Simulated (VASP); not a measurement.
# Co (Pm-3m) in VASP: further runs

Runs on Co. Level: LDA. Tasks: single point.

All numbers are computed with VASP 6.6.1; they aren't measurements. Logs are shortened: lines on timing, memory, paths and dates and some standing lists are left out, and cuts for length are marked.

**1. The cell of the first run**

It takes space group Pm-3m (No. 221, cubic). The conventional cell has a = 2.049 Å, b = 2.049 Å, c = 2.049 Å, α = 90.00°, β = 90.00°, γ = 90.00°. Co (site symmetry m-3m) has 6 Co at 2.05 Å within 2.7 Å.

This isn't the form of Co at room conditions, which is hcp.

**2. Single point, LDA, collinear spin, ferromagnetic start (8.60 Å³/atom)**

INCAR

```
PREC = Accurate
ENCUT = 600
EDIFF = 1E-6
ISMEAR = -1
SIGMA = 0.05
LREAL = F
LASPH = T
NELM = 200
ALGO = Normal
ISIF = 2
LWAVE = F
LCHARG = F
ISPIN = 2
MAGMOM = 1.7
LORBIT = 11
LMAXMIX = 4
GGA = CA
NBANDS = 14
GGA_COMPAT = F
```

KPOINTS

```
Automatic mesh
0
Gamma
  17 17 17
```

POSCAR

```
Co
1.0
    2.0491915097      0.0000000000      0.0000000000
    0.0000000000      2.0491915097      0.0000000000
    0.0000000000      0.0000000000      2.0491915097
Co
1
Direct
    0.0000000000      0.0000000000      0.0000000000
```

Potentials or basis: VASP PAW LDA potentials, release 64 (Co).

The run is started by

```sh
$ cat potpaw_LDA.64/Co/POTCAR > POTCAR
$ mpirun -np 1 vasp_std > vasp.out
```

OUTCAR:

```text
PREC = Accurate
   ENCUT = 600
   EDIFF = 1E-6
   ISMEAR = -1
   LREAL = F
   LASPH = T
   NELM = 200
   ISIF = 2
   ISPIN = 2
   LORBIT = 11
   GGA = CA

 ion  position               nearest neighbor table
   1  0.000  0.000  0.000-

  LATTYP: Found a simple cubic cell.
 ALAT       =     2.0491915097

  Lattice vectors:

 A1 = (   2.0491915097,   0.0000000000,   0.0000000000)
 A2 = (   0.0000000000,   2.0491915097,   0.0000000000)
 A3 = (   0.0000000000,   0.0000000000,   2.0491915097)

Analysis of symmetry for initial positions (statically):
=====================================================================
 Subroutine PRICEL returns:
 Original cell was already a primitive cell.

 Routine SETGRP: Setting up the symmetry group for a
 simple cubic supercell.

 Subroutine GETGRP returns: Found 48 space group operations
 (whereof 48 operations were pure point group operations)
 out of a pool of 48 trial point group operations.

The static configuration has the point symmetry O_h .

Analysis of symmetry for dynamics (positions and initial velocities):
=====================================================================
 Subroutine PRICEL returns:
 Original cell was already a primitive cell.

 Routine SETGRP: Setting up the symmetry group for a
 simple cubic supercell.

 Subroutine GETGRP returns: Found 48 space group operations
 (whereof 48 operations were pure point group operations)
 out of a pool of 48 trial point group operations.

The dynamic configuration has the point symmetry O_h .

Analysis of structural, dynamic, and magnetic symmetry:
=====================================================================
 Subroutine PRICEL returns:
 Original cell was already a primitive cell.

 Routine SETGRP: Setting up the symmetry group for a
 simple cubic supercell.

 Subroutine GETGRP returns: Found 48 space group operations
 (whereof 48 operations were pure point group operations)
 out of a pool of 48 trial point group operations.

The overall configuration has the point symmetry O_h .

 Subroutine INISYM returns: Found 48 space group operations
 (whereof 48 operations are pure point group operations),
 and found     1 'primitive' translations

----------------------------------------------------------------------------------------

                                     Primitive cell

  volume of cell :       8.6049

  direct lattice vectors                    reciprocal lattice vectors
     2.049191510  0.000000000  0.000000000     0.487997337  0.000000000  0.000000000
     0.000000000  2.049191510  0.000000000     0.000000000  0.487997337  0.000000000
     0.000000000  0.000000000  2.049191510     0.000000000  0.000000000  0.487997337

  length of vectors
     2.049191510  2.049191510  2.049191510     0.487997337  0.487997337  0.487997337

  position of ions in fractional coordinates (direct lattice)
     0.000000000  0.000000000  0.000000000

  ion indices of the primitive-cell ions
   primitive index   ion index
                 1           1

----------------------------------------------------------------------------------------

 KPOINTS: Automatic mesh

Automatic generation of k-mesh.
 Grid dimensions read from file:
 generate k-points for:   17   17   17

 Generating k-lattice:

  Cartesian coordinates                     Fractional coordinates (reciprocal lattice)
     0.028705726  0.000000000  0.000000000     0.058823529  0.000000000  0.000000000
     0.000000000  0.028705726  0.000000000     0.000000000  0.058823529  0.000000000
     0.000000000  0.000000000  0.028705726     0.000000000  0.000000000  0.058823529

  Length of vectors
     0.028705726  0.028705726  0.028705726

  Shift w.r.t. Gamma in fractional coordinates (k-lattice)
     0.000000000  0.000000000  0.000000000

 Subroutine IBZKPT returns following result:
 ===========================================

 Found    165 irreducible k-points:

 Following reciprocal coordinates:
            Coordinates               Weight
  0.000000  0.000000  0.000000      1.000000
  0.058824  0.000000  0.000000      6.000000
  0.117647  0.000000  0.000000      6.000000
  0.176471  0.000000  0.000000      6.000000
  0.235294  0.000000  0.000000      6.000000
  0.294118  0.000000  0.000000      6.000000
[... 16 lines left out ...]
  0.411765  0.117647  0.000000     24.000000
  0.470588  0.117647  0.000000     24.000000
 [... further k-points ...]
   k-points           NKPTS =    165   k-points in BZ     NKDIM =    165   number of bands    NBANDS=     14
   number of dos      NEDOS =    301   number of ions     NIONS =      1
   total plane-waves  NPLWV =   4096
   dimension x,y,z NGX =    16 NGY =   16 NGZ =   16
   dimension x,y,z NGXF=    32 NGYF=   32 NGZF=   32
   ions per type =               1
   NGX,Y,Z   is equivalent  to a cutoff of  12.98, 12.98, 12.98 a.u.
   NGXF,Y,Z  is equivalent  to a cutoff of  25.96, 25.96, 25.96 a.u.
 SYSTEM =  unknown system
   PREC   = accura    normal or accurate (medium, high low for compatibility)
   ISTART =      0    job   : 0-new  1-cont  2-samecut
   ICHARG =      2    charge: 1-file 2-atom 10-const
   ISPIN  =      2    spin polarized calculation?
   LNONCOLLINEAR =      F non collinear calculations
   LSORBIT =      F    spin-orbit coupling
   LASPH  =      T    aspherical Exc in radial PAW
   ENCUT  =  600.0 eV  44.10 Ry    6.64 a.u.   4.09  4.09  4.09*2*pi/ulx,y,z
   NELM   =    200;   NELMIN=  2; NELMDL= -5     # of ELM steps
   EDIFF  = 0.1E-05   stopping-criterion for ELM
   LREAL  =      F    real-space projection
   EDIFFG = 0.1E-04   stopping-criterion for IOM
   NSW    =      0    number of steps for IOM
   IBRION =     -1    ionic relax: 0-MD 1-quasi-New 2-CG
   NFREE  =      0    steps in history (QN), initial steepest desc. (CG)
   ISIF   =      2    stress and relaxation
   ISYM   =      2    0-nonsym 1-usesym 2-fastsym
   POTIM  = 0.5000    time-step for ionic-motion
   TEBEG  =    0.0;   TEEND  =   0.0 temperature during run
   PSTRESS=    0.0 pullay stress
   NELECT =       9.0000    total number of electrons
   NUPDOWN=      -1.0000    fix difference up-down
   EMIN   =  10.00;   EMAX   =-10.00  energy-range for DOS
   EFERMI =   0.00;   METHOD = LEGACY
   ISMEAR =    -1;   SIGMA  =   0.05  broadening in eV -4-tet -1-fermi 0-gaus
   EFERMI_NEDOS =   21; number of points for ismear=-14 and -15
   IALGO  =     38    algorithm
   IMIX   =      4    mixing-type and parameters
     AMIX     =   0.40;   BMIX     =  1.00
     AMIX_MAG =   1.60;   BMIX_MAG =  1.00
  volume/ion in A,a.u.               =       8.60        58.07
  Fermi-wavevector in a.u.,A,eV,Ry     =   1.661778  3.140306 37.572592  2.761508
  Thomas-Fermi vector in A             =   2.748783
   LORBIT       =     11    0 simple, 1 ext, 2 COOP (PROOUT), +10 PAW based schemes
   GGA     = CA    functional components
   LHFCALC =     F    Hartree Fock is set to
   AEXX    =    0.0000 exact exchange contribution
   IVDW    =     0    specifies the selected vdW correction
   LEPSILON=     F    determine dielectric tensor
   LRPA    =     F    only Hartree local field effects (RPA)
 spin polarized calculation
  energy-cutoff  :      600.00
  volume of cell :        8.60
 maximum number of plane-waves:       298
   NGX =  9   NGY =  9   NGZ =  9

 number of electron       9.0000012 magnetization       0.0019061

 Free energy of the ion-electron system (eV)
  ---------------------------------------------------
  ext. energy  EPLUGINS =         0.00000000
  ---------------------------------------------------
  free energy    TOTEN  =        -6.61788714 eV

  energy without entropy =       -6.60322098  energy(sigma->0) =       -6.61055406

 E-fermi :  14.0921     XC(G=0): -15.0341

 val. band max:       14.0907688012   @ k =   0.2353   0.2353   0.1176
 cond. band min:      14.1014362871   @ k =   0.2353   0.1765   0.1176
 fundamental gap:      0.0106674859
 Fermi energy:        14.0920984965

 spin component 1

 k-point     1 :       0.0000    0.0000    0.0000
  band No.  band energies     occupation
      1       3.6905      1.00000
      2       8.4128      1.00000
      3       8.4128      1.00000
      4      14.8870      0.00000
      5      14.8870      0.00000
      6      14.8870      0.00000
      7      38.5870      0.00000
      8      38.5870      0.00000
      9      38.5870      0.00000
     10      43.9523      0.00000
     11      43.9523      0.00000
     12      49.3933      0.00000
     13      53.5102      0.00000
     14      62.9024      0.00000

 k-point     2 :       0.0588    0.0000    0.0000
  band No.  band energies     occupation
      1       3.8301      1.00000
      2       8.4405      1.00000
      3       8.5082      1.00000
      4      14.8028      0.00000
      5      14.8028      0.00000
      6      14.8936      0.00000
      7      37.0664      0.00000
      8      38.7895      0.00000
      9      38.7895      0.00000
     10      43.8784      0.00000
     11      45.0317      0.00000
     12      49.9262      0.00000
     13      53.6100      0.00000
     14      62.1583      0.00000
[... 343 lines left out ...]
      1       8.6338      1.00000
      2       9.5604      1.00000
      3      10.7108      1.00000
      4      12.8933      1.00000
      5      14.0109      0.83528
      6      14.7934      0.00000
      7      22.5837      0.00000
      8      39.0914      0.00000
      9      44.1877      0.00000
     10      46.8768      0.00000
     11      47.2416      0.00000
     12      52.2657      0.00000
     13      53.5618      0.00000
     14      54.6889      0.00000

 k-point    24 :       0.4706    0.1176    0.0000
  band No.  band energies     occupation
      1       9.0989      1.00000
      2       9.7333      1.00000
      3      10.4554      1.00000
      4      12.7646      1.00000
      5      14.4912      0.00034
      6      14.8091      0.00000
      7      21.5179      0.00000
      8      39.5428      0.00000
      9      44.6586      0.00000
     10      45.6154      0.00000
     11      49.1759      0.00000
     12      51.4073      0.00000
     13      52.2729      0.00000
     14      55.0684      0.00000

 [... further k-points ...]

 spin component 2

 k-point     1 :       0.0000    0.0000    0.0000
  band No.  band energies     occupation
      1       3.6909      1.00000
      2       8.4140      1.00000
      3       8.4140      1.00000
      4      14.8892      0.00000
      5      14.8892      0.00000
      6      14.8892      0.00000
      7      38.5875      0.00000
      8      38.5875      0.00000
      9      38.5875      0.00000
     10      43.9529      0.00000
     11      43.9529      0.00000
     12      49.3945      0.00000
     13      53.5133      0.00000
     14      62.9029      0.00000

 k-point     2 :       0.0588    0.0000    0.0000
  band No.  band energies     occupation
      1       3.8305      1.00000
      2       8.4417      1.00000
      3       8.5093      1.00000
      4      14.8050      0.00000
      5      14.8050      0.00000
      6      14.8957      0.00000
      7      37.0670      0.00000
      8      38.7900      0.00000
      9      38.7900      0.00000
     10      43.8790      0.00000
     11      45.0323      0.00000
     12      49.9277      0.00000
     13      53.6129      0.00000
     14      62.1588      0.00000
[... 343 lines left out ...]
      1       8.6346      1.00000
      2       9.5616      1.00000
      3      10.7120      1.00000
      4      12.8952      1.00000
      5      14.0123      0.83152
      6      14.7956      0.00000
      7      22.5847      0.00000
      8      39.0919      0.00000
      9      44.1881      0.00000
     10      46.8774      0.00000
     11      47.2423      0.00000
     12      52.2696      0.00000
     13      53.5625      0.00000
     14      54.6895      0.00000

 k-point    24 :       0.4706    0.1176    0.0000
  band No.  band energies     occupation
      1       9.0998      1.00000
      2       9.7344      1.00000
      3      10.4565      1.00000
      4      12.7666      1.00000
      5      14.4924      0.00033
      6      14.8112      0.00000
      7      21.5190      0.00000
      8      39.5433      0.00000
      9      44.6590      0.00000
     10      45.6160      0.00000
     11      49.1766      0.00000
     12      51.4079      0.00000
     13      52.2768      0.00000
     14      55.0690      0.00000

 [... further k-points ...]

------------------------ aborting loop because EDIFF is reached ----------------------------------------

  FORCE on cell =-STRESS in cart. coord.  units (eV):
  Direction    XX          YY          ZZ          XY          YZ          ZX
  --------------------------------------------------------------------------------------
  -------------------------------------------------------------------------------------
  Total        5.0798728      5.0798728      5.0798728     -0.0000000      0.0000000      0.0000000
  in kB      945.8358559    945.8358559    945.8358559     -0.0000000      0.0000000      0.0000000
  external PRESSURE =     945.8358559 kB  Pullay stress =       0.0000000 kB

 VOLUME and BASIS-vectors are now :
 -----------------------------------------------------------------------------
  energy-cutoff  :      600.00
  volume of cell :        8.60
      direct lattice vectors                 reciprocal lattice vectors
     2.049191510  0.000000000  0.000000000     0.487997337  0.000000000  0.000000000
     0.000000000  2.049191510  0.000000000     0.000000000  0.487997337  0.000000000
     0.000000000  0.000000000  2.049191510     0.000000000  0.000000000  0.487997337

 POSITION                                       TOTAL-FORCE (eV/Angst)
 -----------------------------------------------------------------------------------
      0.00000      0.00000      0.00000         0.000000      0.000000      0.000000
 -----------------------------------------------------------------------------------
    total drift:                                0.000000     -0.000000      0.000000

  FREE ENERGIE OF THE ION-ELECTRON SYSTEM (eV)
  ---------------------------------------------------
  free  energy   TOTEN  =        -6.6178871356 eV

  energy  without entropy=       -6.6032209781  energy(sigma->0) =       -6.61055406

 total charge

# of ion       s       p       d       tot
------------------------------------------
    1        0.656   0.697   7.711   9.064

 magnetization (x)

# of ion       s       p       d       tot
------------------------------------------
    1        0.000   0.000   0.002   0.002
```

Run time: 34 s. Hardware: 1 thread of Intel Xeon (Emerald Rapids), shared host; peak memory 0.14 GiB.

Results:

```
Free energy : -6.6179 eV
Pressure    : 94.6 GPa
Net moment  : 0.00 μB per cell
```

Caveat: the cell stands under pressure; the moments typed at the start vanished in this run.

**3. Single point, LDA, collinear spin, ferromagnetic start (7.46 Å³/atom)**

This run uses another cell than the first one, of 7.46 Å³/atom.

INCAR

```
SYSTEM = Co
PREC = Accurate ; ENCUT = 600
EDIFF = 1E-6 ; ISMEAR = -1
SIGMA = 0.05 ; LREAL = .FALSE.
LASPH = .TRUE. ; NELM = 200
ALGO = Normal ; ISIF = 2
LWAVE = .FALSE. ; LCHARG = .TRUE.
ISPIN = 2 ; MAGMOM = 1.7
LORBIT = 11 ; LMAXMIX = 4
GGA = CA ; LELF = .TRUE.
LVHAR = .TRUE. ; NBANDS = 14
GGA_COMPAT = .FALSE.
```

KPOINTS

```
Automatic mesh
0
G
  17 17 17
  0 0 0
```

POSCAR

```
Co
1.0
    1.9537391487      0.0000000000      0.0000000000
    0.0000000000      1.9537391487      0.0000000000
    0.0000000000      0.0000000000      1.9537391487
Co
1
Direct
    0.0000000000      0.0000000000      0.0000000000
```

Potentials or basis: VASP PAW LDA potentials, release 64 (Co).

The run is started by

```sh
$ cat potpaw_LDA.64/Co/POTCAR > POTCAR
$ mpirun -np 1 vasp_std > vasp.out
```

Run time: 11 s. Hardware: 1 thread of Intel Xeon 8481C, shared host; peak memory 0.14 GiB.

It converged, with:

```yaml
Free_energy: -5.5789 eV
Pressure: 206.3 GPa
Net_moment: 0.00 μB per cell
```

Levels at points of the mesh, in eV from the Fermi level:
Spin up:
| k point | band 3 | band 4 | band 5 | band 6 | band 7 | band 8 |
| --- | --- | --- | --- | --- | --- | --- |
| (0.00, 0.00, 0.00) | -6.92 | 0.97 | 0.97 | 0.97 | 26.55 | 26.55 |
Spin down:
```tsv
k point	band 3	band 4	band 5	band 6	band 7	band 8
(0.00, 0.00, 0.00)	-6.91	0.97	0.97	0.97	26.55	26.55
```

Caveat: the cell stands under pressure; the moments typed at the start vanished in this run.

**4. Single point, LDA, collinear spin, ferromagnetic start (11.47 Å³/atom)**

This run uses another cell than the first one, of 11.47 Å³/atom.

INCAR

```
SYSTEM = Co
ALGO     = Normal         ! electronic algorithm
EDIFF    = 1E-6           ! SCF threshold, eV
ENCUT    = 600            ! plane-wave cutoff, eV
GGA      = CA             ! functional
GGA_COMPAT= .False.      
ISIF     = 2              ! what is computed and relaxed
ISMEAR   = -1             ! smearing method
ISPIN    = 2              ! spin polarisation
LASPH    = .True.         ! aspherical terms in the spheres
LCHARG   = .True.         ! write CHGCAR
LELF     = .True.         ! ELF
LMAXMIX  = 4              ! l up to which the mixer works
LORBIT   = 11             ! projections on sites
LREAL    = .False.        ! projectors in reciprocal space
LVHAR    = .True.       
LWAVE    = .False.        ! write WAVECAR
MAGMOM   = 1.7            ! initial moments
NBANDS   = 14             ! bands
NELM     = 200            ! most SCF steps
PREC     = Accurate       ! precision mode
SIGMA    = 0.05           ! smearing width, eV
```

KPOINTS

```
k-points
0
Gamma
  17 17 17
  0 0 0
```

POSCAR

```
Co
1.0
    2.2554270947      0.0000000000      0.0000000000
    0.0000000000      2.2554270947      0.0000000000
    0.0000000000      0.0000000000      2.2554270947
Co
1
Direct
    0.0000000000      0.0000000000      0.0000000000
```

Potentials or basis: VASP PAW LDA potentials, release 64 (Co).

The run is started by

```sh
$ cat potpaw_LDA.64/Co/POTCAR > POTCAR
$ mpirun -np 1 vasp_std > vasp.out
```

OUTCAR:

```text
SYSTEM = Co
   EDIFF = 1E-6
   ENCUT = 600
   GGA = CA
   ISIF = 2
   ISMEAR = -1
   ISPIN = 2
   LASPH = .True.
   LORBIT = 11
   LREAL = .False.
   NELM = 200
   PREC = Accurate

 ion  position               nearest neighbor table
   1  0.000  0.000  0.000-

  LATTYP: Found a simple cubic cell.
 ALAT       =     2.2554270947

  Lattice vectors:

[... 1023 lines left out ...]
  FORCE on cell =-STRESS in cart. coord.  units (eV):
  Direction    XX          YY          ZZ          XY          YZ          ZX
  --------------------------------------------------------------------------------------
  -------------------------------------------------------------------------------------
  Total       -0.1248665     -0.1248665     -0.1248665      0.0000000      0.0000000     -0.0000000
  in kB      -17.4369388    -17.4369388    -17.4369388      0.0000000      0.0000000     -0.0000000
  external PRESSURE =     -17.4369388 kB  Pullay stress =       0.0000000 kB

 VOLUME and BASIS-vectors are now :
 -----------------------------------------------------------------------------
  energy-cutoff  :      600.00
  volume of cell :       11.47
      direct lattice vectors                 reciprocal lattice vectors
     2.255427095  0.000000000  0.000000000     0.443375005  0.000000000  0.000000000
     0.000000000  2.255427095  0.000000000     0.000000000  0.443375005  0.000000000
     0.000000000  0.000000000  2.255427095     0.000000000  0.000000000  0.443375005

 POSITION                                       TOTAL-FORCE (eV/Angst)
 -----------------------------------------------------------------------------------
      0.00000      0.00000      0.00000         0.000000      0.000000      0.000000
 -----------------------------------------------------------------------------------
    total drift:                               -0.000000      0.000000      0.000000

  FREE ENERGIE OF THE ION-ELECTRON SYSTEM (eV)
  ---------------------------------------------------
  free  energy   TOTEN  =        -7.2686808382 eV

  energy  without entropy=       -7.2561208340  energy(sigma->0) =       -7.26240084

 total charge

# of ion       s       p       d       tot
------------------------------------------
    1        0.530   0.463   7.378   8.371

 magnetization (x)

# of ion       s       p       d       tot
------------------------------------------
    1        0.006   0.002   1.453   1.460
```

Run time: 42 s. Hardware: 1 thread of Intel Xeon (Emerald Rapids), shared host; peak memory 0.16 GiB.

Results:

* Free energy: -7.2687 eV
* Pressure: -1.7 GPa
* Net moment: 1.47 μB per cell
* Site moments: Co +1.46 μB
* Valence electrons inside the program's atomic spheres: Co 8.37

[end of part 1 of 2]
